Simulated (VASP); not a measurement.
Write the native input for VASP 6.6.1 that does the following.

| Item | Value |
| --- | --- |
| Task | single point |
| Functional | PBE |
| Potentials or basis | VASP PAW PBE potentials, release 64 (Sc_sv, Si, F) |
| Cutoff | 600 eV |
| k mesh | 6 × 6 × 6 |
| Occupations | gaussian, width 0.1 eV |
| Spin | no spin polarisation |
| Dipole correction | no |
| Further INCAR settings | ALGO = Normal; EDIFF = 1e-06; NBANDS = 28 |

The structure of Sc2SiF2 lies in POSCAR:

```
Sc2SiF2
1.0
   -1.7262793092      1.7262793092      6.0445967744
    1.7262793092     -1.7262793092      6.0445967744
    1.7262793092      1.7262793092     -6.0445967744
Sc Si F
2 1 2
Direct
    0.3692420836      0.3692420836      0.0000000000
    0.6307579164      0.6307579164      0.0000000000
    0.0000000000      0.0000000000      0.0000000000
    0.7500000000      0.2500000000      0.5000000000
    0.2500000000      0.7500000000      0.5000000000
```

The cell was generated, and may not be a known phase.

These files were run (other wordings do the same):

INCAR

```
PREC = Accurate ; ENCUT = 600
EDIFF = 1E-6 ; ISMEAR = 0
SIGMA = 0.1 ; LREAL = F
LASPH = T ; NELM = 120
ALGO = Normal ; ISIF = 2
LWAVE = F ; LCHARG = F
GGA = PE ; NBANDS = 28
GGA_COMPAT = F
```

KPOINTS

```
Automatic mesh
0
Gamma
  6 6 6
```

Potentials or basis: VASP PAW PBE potentials, release 64 (Sc_sv, Si, F).

Command:

```bash
$ cat potpaw_PBE.64/Sc_sv/POTCAR potpaw_PBE.64/Si/POTCAR potpaw_PBE.64/F/POTCAR > POTCAR
$ mpirun -np 1 vasp_std > vasp.out
```

It gave:

```
Pressure               : 0.3 GPa
Largest force          : 0.043 eV/Å
Band gap on the k mesh : zero (bands 20 and 21 overlap by 0.24 eV)
```

Caveat: semilocal functionals underestimate gaps, and a narrow one can read as zero.

Run time: 6.4 min on 1 thread of Oxide Virtual Turin-like Processor, with other jobs on the host, peak memory 0.37 GiB.
